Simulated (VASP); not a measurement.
Wanted: the native input for a VASP 6.6.1 run.

```yaml
Task: single point
Functional: LDA
Potentials_or_basis: VASP PAW LDA potentials, release 64 (Sr_sv, Cd)
Cutoff: 500 eV
k_mesh: 7 × 7 × 7
Occupations: methfessel-paxton, width 0.1 eV
Spin: no spin polarisation
Dipole_correction: no
Further_INCAR_settings: ALGO = Normal; EDIFF = 1e-06; NBANDS = 18
```

The structure of SrCd lies in POSCAR:

```
SrCd
1.0
    3.9163667509      0.0000000000      0.0000000000
    0.0000000000      3.9163667509      0.0000000000
    0.0000000000      0.0000000000      3.9163667509
Sr Cd
1 1
Direct
    0.0000000000      0.0000000000      0.0000000000
    0.5000000000      0.5000000000      0.5000000000
```

The input as run:

INCAR

```
SYSTEM = SrCd
  PREC = Accurate
  ENCUT = 500
  EDIFF = 1E-6
  ISMEAR = 1
  SIGMA = 0.1
  LREAL = .FALSE.
  LASPH = .TRUE.
  NELM = 120
  ALGO = Normal
  ISIF = 2
  LWAVE = .FALSE.
  LCHARG = .FALSE.
  GGA = CA
  NBANDS = 18
  GGA_COMPAT = .FALSE.
```

KPOINTS

```
regular mesh
0
G
  7 7 7
  0 0 0
```

Potentials or basis: VASP PAW LDA potentials, release 64 (Sr_sv, Cd).

Launch:

```sh
$ cat potpaw_LDA.64/Sr_sv/POTCAR potpaw_LDA.64/Cd/POTCAR > POTCAR
$ mpirun -np 1 vasp_std > vasp.out
```

It gave:

The pressure is 0.2 GPa and the band gap on the k mesh is zero (bands 11 and 12 overlap by 2.08 eV).

Run time: 12 s on 1 thread of Intel Xeon 8481C (shared host), peak memory 0.15 GiB.
